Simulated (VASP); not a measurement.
Crystal: TlB.

```
Tl B
1.0
     0.00000    3.36873    3.36873
     3.36873    0.00000    3.36873
     3.36873    3.36873    0.00000
Tl B
2 2
Direct
  0.50000 0.50000 0.50000
  0.75000 0.75000 0.75000
  0.00000 0.00000 0.00000
  0.25000 0.25000 0.25000
```

| Item | Value |
| --- | --- |
| Program | VASP 6.6.1 |
| Task | relaxation of cell and atoms |
| Functional | PBE |
| Potentials or basis | VASP PAW PBE potentials, release 64 (Tl_d, B) |
| Cutoff | 600 eV |
| k mesh | 12 × 12 × 12 |
| Occupations | gaussian, width 0.1 eV |
| Spin | no spin polarisation |

At the start: pressure 1.8 GPa; volume 19.11 Å³/atom.

**Question.** How do energy, volume and symmetry change on relaxing?

**Answer.** Over 3 steps the energy falls by 4.0 meV/atom and the volume is 19.86 Å³/atom (+3.9 %); space group Fd-3m (No. 227, to 0.1 Å) before and after.

The path:
```
step  energy change (eV)  largest force (eV/Å)  pressure (GPa)  volume (Å³)
   1              0.0000                0.0000            1.85        76.46
   2             -0.0157                0.0000            0.26        78.92
   3             -0.0160                0.0000           -0.04        79.43
```

Final structure:
```xyz
4
Lattice="0.0000 3.4118 3.4118 3.4118 0.0000 3.4118 3.4118 3.4118 0.0000" Properties=species:S:1:pos:R:3 pbc="T T T"
Tl    3.4118    3.4118    3.4118
Tl    5.1176    5.1176    5.1176
B     0.0000    0.0000    0.0000
B     1.7059    1.7059    1.7059
```

Timing: the PBE cell relaxation behind this (4 atoms in its input) took 3.4 min of wall time on one MPI rank of Intel Xeon Platinum 8488C (Sapphire Rapids). Launch command: `mpirun -np 1 vasp_std > vasp.out`. The host was shared with other jobs, which can slow a run.
